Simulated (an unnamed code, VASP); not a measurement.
## One calculation of Sr2AlO, two programs

Contents of INCAR:

```
SYSTEM = Sr2AlO
PREC     = Accurate       ! precision mode
ENCUT    = 600            ! plane-wave cutoff, eV
EDIFF    = 1E-6           ! SCF threshold, eV
ISMEAR   = 0              ! smearing method
SIGMA    = 0.1            ! smearing width, eV
LREAL    = .FALSE.        ! projectors in reciprocal space
LASPH    = .TRUE.         ! aspherical terms in the spheres
NELM     = 200            ! most SCF steps
ALGO     = Normal         ! electronic algorithm
ISIF     = 2              ! what is computed and relaxed
LWAVE    = .FALSE.        ! write WAVECAR
LCHARG   = .FALSE.        ! write CHGCAR
ISPIN    = 2              ! spin polarisation
MAGMOM   = 0 0 0 0 0 0 1 1 ! initial moments
LORBIT   = 11             ! projections on sites
GGA      = PE             ! functional
NBANDS   = 43             ! bands
GGA_COMPAT= .FALSE.
```

KPOINTS

```
regular mesh
0
G
  6 6 1
  0 0 0
```

Contents of POSCAR:

```
Sr2AlO
1.0
    3.3091987437     -1.9305510429      0.0000000000
    3.3091987437      1.9305510429      0.0000000000
   -0.0783885193      0.0000000000     16.1470808540
Sr Al O
4 2 2
Direct
    0.3345383162      0.3345383162      0.3825943728
    0.6654616838      0.6654616838      0.6174056272
    0.3288029198      0.3288029198      0.7998770280
    0.6711970802      0.6711970802      0.2001229720
    0.6673743759      0.6673743759      0.9515537544
    0.3326256241      0.3326256241      0.0484462456
    0.9998984518      0.9998984518      0.3028204120
    0.0001015482      0.0001015482      0.6971795880
```

Input for the unnamed code:

```yaml
crystal:
  lattice:
    - [3.3091987437, -1.9305510429, 0.0]
    - [3.3091987437, 1.9305510429, 0.0]
    - [-0.0783885193, 0.0, 16.147080854]
  atoms:
    - { symbol: Sr, position: [0.3345383162, 0.3345383162, 0.3825943728] }
    - { symbol: Sr, position: [0.6654616838, 0.6654616838, 0.6174056272] }
    - { symbol: Sr, position: [0.3288029198, 0.3288029198, 0.799877028] }
    - { symbol: Sr, position: [0.6711970802, 0.6711970802, 0.200122972] }
    - { symbol: Al, position: [0.6673743759, 0.6673743759, 0.9515537544] }
    - { symbol: Al, position: [0.3326256241, 0.3326256241, 0.0484462456] }
    - { symbol: O, position: [0.9998984518, 0.9998984518, 0.302820412], spin: 1.0 }
    - { symbol: O, position: [0.0001015482, 0.0001015482, 0.697179588], spin: 1.0 }
basis:
  ecutwfc: 420
kpoints:
  mp_grid: { grid: [6, 6, 1] }
hamiltonian:
  xc: pbe
scf:
  occupations: { method: gaussian, width: 0.1 }
  lower_state_search: "off"
output:
  forces: true
  stress: true
  eigenvalues: true
  populations: true
magnetization:
  spin_polarized: true
```

Change from the starting cell: the structure that the rattled cell fell into.

Alike in both runs: task single point; functional PBE; k mesh 6 × 6 × 1; occupations gaussian, width 0.1 eV; collinear spin.

|  | VASP | unnamed code |
| --- | --- | --- |
| version | VASP 6.6.1 | unnamed code |
| potentials or method | VASP PAW PBE potentials, release 64 (Sr_sv, Al, O), cutoff 600 eV | scalar-relativistic, plane waves, PAW |
| valence electrons in the cell | 58 | 58 |

The unnamed code gave:

| Quantity | Value |
| --- | --- |
| gap on the k mesh at the Fermi level (eV) | none |
| pressure (GPa) | 0.0 |
| traceless stress, the component that is largest in VASP (GPa) | 0.04 |
| rms of the force components (eV/Å) | 0.024 |
| net moment per atom (μB) | 0.01 |

Q: Which values does VASP return?

A: gap on the k mesh at the Fermi level (eV): none; pressure (GPa): 0.1; traceless stress, the component that is largest in VASP (GPa): 0.05; rms of the force components (eV/Å): 0.024; net moment per atom (μB): 0.01.

Atom by atom the forces differ by 0.014 eV/Å (rms over components). A gap of «none» marks a metal or a gap that the smearing closes. The unnamed code's warnings: seeded moment not kept.

The k mesh is coarse, so the values compare programs but aren't converged.

Time and hardware:

|  | unnamed code | VASP |
| --- | --- | --- |
| wall time | 7.3 s | not given |
| run on | 1 thread | 1 core |
| processor | AMD EPYC 9R45 (Zen 5) | Intel Xeon 8259CL |
| launch command | `dft run input.yaml --threads 1 --pin off --max-ram 2560MiB --backend cpu --events-out ev --progress --plain --runs-dir out` | `mpirun -np 1 vasp_std > vasp.out` |

Each run was timed once on a host shared with other jobs, which can slow it. A time includes anything else that the run computed. The unnamed code was a development build.
